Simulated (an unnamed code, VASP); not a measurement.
## One calculation of Na4AlO, two programs

```
CELL_PARAMETERS angstrom
6.10000 0.00000 0.00000
0.00000 6.10000 0.00000
0.00000 0.00000 6.50000
ATOMIC_POSITIONS crystal
Na 0.50000 0.50000 0.32000
Na 0.50000 0.50000 0.68000
Na 0.00000 0.00000 0.68000
Na 0.00000 0.00000 0.32000
Na 0.78000 0.28000 0.00000
Na 0.22000 0.72000 0.00000
Na 0.28000 0.22000 0.00000
Na 0.72000 0.78000 0.00000
Al 0.00000 0.50000 0.50000
Al 0.50000 0.00000 0.50000
O 0.50000 0.50000 0.00000
O 0.00000 0.00000 0.00000
```

Alike in both runs: task relaxation of cell and atoms; functional PBE; k mesh 3 × 3 × 3; occupations gaussian, width 0.2 eV; no spin polarisation.

|  | VASP | unnamed code |
| --- | --- | --- |
| version | VASP 6.6.1 | unnamed code |
| potentials or method | VASP PAW PBE potentials, release 64 (Na_pv, Al, O) | scalar-relativistic, plane waves, PAW |
| plane-wave cutoff (eV) | 600 | 420 |
| valence electrons in the cell | 74 | 90 |

```csv
,VASP,unnamed code,unnamed code less VASP
"gap on the k mesh at the Fermi level, each at its own relaxed structure (eV)",0.14,0.11,-0.030
relaxed volume (Å³/atom),24.53,24.21,-0.322
relaxed length of the cell vector where the two differ most in proportion (Å),6.247,6.214,-0.0331
```

VASP's potentials hold 74 valence electrons a cell and the unnamed code's 90, so a difference there can come from the potentials and not from the codes.

Noted on VASP's run: the volume moved by over 15 %.

Cost of the runs:

|  | VASP | unnamed code |
| --- | --- | --- |
| wall time | not given | 67 s |
| run on | 1 core | 1 thread |
| processor | Intel Xeon Platinum 8488C (Sapphire Rapids) | Intel Xeon at 2.7 GHz |
| launch command | `mpirun -np 1 vasp_std > vasp.out` | `dft run input.yaml --threads 1 --pin off --max-ram 2560MiB --backend cpu --events-out ev --progress --plain --runs-dir out` |

Each run was timed once on a shared host, so it is rough. The unnamed code's time covers its whole relaxation, of 7 steps. The unnamed code was a development build. These times show the scale of the cost.
